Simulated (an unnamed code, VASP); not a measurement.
# B: VASP beside the unnamed code

Contents of INCAR:

```
SYSTEM = B
PREC = Accurate
ENCUT = 600
EDIFF = 1E-7
ISMEAR = 0
SIGMA = 0.1
LREAL = .False.
LASPH = .True.
NELM = 100
ALGO = Normal
ISIF = 3
LWAVE = .False.
LCHARG = .False.
GGA = PE
IBRION = 2
NSW = 100
EDIFFG = -0.01
```

Contents of KPOINTS:

```
Automatic mesh
0
Gamma
  18 18 18
  0 0 0
```

File POSCAR:

```
B
1.0
    2.6961559110      0.0000000000      0.0000000000
    0.0000000000      2.6961559110      0.0000000000
    0.0000000000      0.0000000000      2.6961559110
B
3
Direct
    0.0000000000      0.5000000000      0.5000000000
    0.5000000000      0.0000000000      0.5000000000
    0.5000000000      0.5000000000      0.0000000000
```

Input for the unnamed code:

```yaml
crystal:
  lattice:
    - [2.696155911, 0.0, 0.0]
    - [0.0, 2.696155911, 0.0]
    - [0.0, 0.0, 2.696155911]
  atoms:
    - { symbol: B, position: [0.0, 0.5, 0.5] }
    - { symbol: B, position: [0.5, 0.0, 0.5] }
    - { symbol: B, position: [0.5, 0.5, 0.0] }
basis:
  ecutwfc: 420
kpoints:
  mp_grid: { grid: [18, 18, 18] }
hamiltonian:
  xc: pbe
scf:
  occupations: { method: gaussian, width: 0.1 }
output:
  forces: true
  stress: true
  eigenvalues: true
relax:
  adjacent_minimum: "off"
  f_tol: 0.01
  max_steps: 80
  cell: { stress_tol: 0.05 }
```

Alike in both runs: task relaxation of cell and atoms; functional PBE; k mesh 18 × 18 × 18; occupations gaussian, width 0.1 eV; no spin polarisation.

```csv
,VASP,unnamed code
version,VASP 6.6.1,unnamed code
potentials or method,"VASP PAW PBE potentials, release 64 (B)","scalar-relativistic, plane waves, PAW"
plane-wave cutoff (eV),600,420
valence electrons in the cell,9,9
```

```tsv
	VASP	unnamed code	unnamed code less VASP
gap on the k mesh at the Fermi level, each at its own relaxed structure (eV)	none	none	-
relaxed volume (Å³/atom)	6.53	6.53	0.000
relaxed length of the cell vector where the two differ most in proportion (Å)	2.696	2.696	0.0000
```

A gap of «none» marks a metal or a gap that the smearing closes.

Noted on VASP's run: the relaxation stopped at its first step, so nothing moved.

Cost of the runs:

|  | VASP | unnamed code |
| --- | --- | --- |
| wall time | not given | 11 s |
| run on | 1 core | 1 thread |
| processor | Intel Xeon 8259CL | Arm Neoverse N1 |
| launch command | `mpirun -np 1 vasp_std > vasp.out` | `dft run input.yaml --threads 1 --pin off --max-ram 2560MiB --backend cpu --events-out ev --progress --plain --runs-dir out` |

Each time is that of a single run on a shared host, so it is rough. The unnamed code's time covers its whole relaxation, of 2 steps. The unnamed code was a development build.
